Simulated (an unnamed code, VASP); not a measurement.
# One calculation of YN, two programs

```xyz
2
Lattice="0.0000 2.5100 2.4176 2.5100 0.0000 2.4176 2.5100 2.5100 0.0000" Properties=species:S:1:pos:R:3 pbc="T T T"
Y     0.0000    0.0000    0.0000
N     2.5100    2.5100    2.4176
```

Change from the starting cell: epitaxial_xy strain +2.5%.

Alike in both runs: task single point; functional HSE06; k mesh 6 × 6 × 6; occupations fermi-dirac, width 0.02 eV; no spin polarisation.

```csv
,VASP,unnamed code
version,VASP 6.6.1,unnamed code
potentials or method,"VASP PAW PBE potentials, release 64 (Y_sv, N)","plane waves, PAW"
plane-wave cutoff (eV),520,420
valence electrons in the cell,16,16
```

|  | VASP | unnamed code | unnamed code less VASP |
| --- | --- | --- | --- |
| gap on the k mesh at the Fermi level (eV) | 1.01 | 1.01 | 0.000 |
| pressure (GPa) | -7.0 | -6.7 | +0.31 |
| traceless stress, the component that is largest in VASP (GPa) | 4.99 | 5.02 | +0.031 |

The unnamed code's warnings: stress exchange threshold loose, stress scf threshold loose.

How long it took:

|  | VASP | unnamed code |
| --- | --- | --- |
| wall time | not given | 14 s |
| run on | 1 core | 4 threads |
| processor | Intel Xeon Platinum 8488C (Sapphire Rapids) | Intel Xeon Platinum 8488C (Sapphire Rapids) |
| launch command | `mpirun -np 1 vasp_std > vasp.out` | `dft run input.yaml --threads 4 --pin off --max-ram 5529MiB --backend cpu --events-out ev --progress --plain --runs-dir out` |

Each run was timed once on a shared host, so it is rough. A time includes anything else that the run computed. The unnamed code was a development build. These times show the scale of the cost.
